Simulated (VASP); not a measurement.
Set up this calculation in VASP 6.6.1, as the native input.

```yaml
Task: single point
Functional: PBE
Potentials_or_basis: VASP PAW PBE potentials, release 64 (B, As)
Cutoff: 500 eV
k_mesh: 6 × 6 × 2
Occupations: gaussian, width 0.1 eV
Spin: no spin polarisation
Dipole_correction: no
Further_INCAR_settings: ALGO = Normal; EDIFF = 1e-06; NBANDS = 22
```

The structure of B5As2 lies in POSCAR:

```
B5As2
1.0
    3.1668204581      0.0000000000      0.0000000000
   -1.5834102290      2.7425469659      0.0000000000
    0.0000000000      0.0000000000      8.5715029656
B As
5 2
Direct
    0.0000000000      0.0000000000      0.0000000000
    0.6666666667      0.3333333333      0.9393849499
    0.3333333333      0.6666666667      0.0606150501
    0.0000000000      0.0000000000      0.4017927937
    0.0000000000      0.0000000000      0.5982072063
    0.6666666667      0.3333333333      0.6963256902
    0.3333333333      0.6666666667      0.3036743098
```

One way to write it, as run:

INCAR

```
ALGO = Normal ; EDIFF = 1E-6
ENCUT = 500 ; GGA = PE
GGA_COMPAT = F ; ISIF = 2
ISMEAR = 0 ; LASPH = T
LCHARG = T ; LELF = T
LREAL = F ; LVHAR = T
LWAVE = F ; NBANDS = 22
NELM = 120 ; PREC = Accurate
SIGMA = 0.1
```

KPOINTS

```
k-points
0
Gamma
  6 6 2
```

Potentials or basis: VASP PAW PBE potentials, release 64 (B, As).

Command:

```bash
$ cat potpaw_PBE.64/B/POTCAR potpaw_PBE.64/As/POTCAR > POTCAR
$ mpirun -np 1 vasp_std > vasp.out
```

It gave:

```yaml
Pressure: 0.7 GPa
Largest_force: 0.035 eV/Å
Band_gap_on_the_k_mesh: zero (an odd number of electrons rules out a gap without spin polarisation)
```

Caveat: the k points lie up to 0.38 Å⁻¹ apart, too coarse for converged energies and pressures of a metal; an odd number of electrons without spin polarisation forces a metal; a magnetic or distorted state may lie lower.

Wall time 27 s on 1 thread of AMD EPYC (Zen 3) (shared host), peak memory 0.15 GiB.
